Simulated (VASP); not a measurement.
Write the native input for VASP 6.6.1 that does the following.

- Task: single point
- Functional: PBE
- Potentials or basis: VASP PAW PBE potentials, release 64 (Na_pv, B)
- Cutoff: 520 eV
- k mesh: 6 × 6 × 6
- Occupations: fermi-dirac, width 0.15 eV
- Spin: no spin polarisation
- Dipole correction: no
- Further INCAR settings: ALGO = Normal; EDIFF = 1e-06; NBANDS = 12

The structure of NaB lies in POSCAR:

```
NaB
1.0
   -0.0491500000      2.7653000000      2.6300700000
    2.6486400000     -0.0261400000      2.6070700000
    2.6305600000      2.7242100000     -0.0080600000
Na B
1 1
Direct
    0.9879100000      0.0027100000      0.0092500000
    0.5036661991      0.4714390687      0.5209997745
```

These files were run (other wordings do the same):

INCAR

```
PREC     = Accurate       # precision mode
ENCUT    = 520            # plane-wave cutoff, eV
EDIFF    = 1E-6           # SCF threshold, eV
ISMEAR   = -1             # smearing method
SIGMA    = 0.15           # smearing width, eV
LREAL    = F              # projectors in reciprocal space
LASPH    = T              # aspherical terms in the spheres
NELM     = 60             # most SCF steps
ALGO     = Normal         # electronic algorithm
ISIF     = 2              # what is computed and relaxed
LWAVE    = F              # write WAVECAR
LCHARG   = F              # write CHGCAR
GGA      = PE             # functional
NBANDS   = 12             # bands
```

KPOINTS

```
regular mesh
0
Gamma
  6 6 6
```

Potentials or basis: VASP PAW PBE potentials, release 64 (Na_pv, B).

Command:

```bash
$ cat potpaw_PBE.64/Na_pv/POTCAR potpaw_PBE.64/B/POTCAR > POTCAR
$ mpirun -np 1 vasp_std > vasp.out
```

It gave:

```yaml
Pressure: 0.7 GPa
Largest_force: 0.220 eV/Å
Band_gap_on_the_k_mesh: zero (bands 5 and 6 overlap by 2.98 eV)
```

Wall time 51 s on 1 thread of AMD EPYC 7R13, on a shared host, peak memory 0.15 GiB.
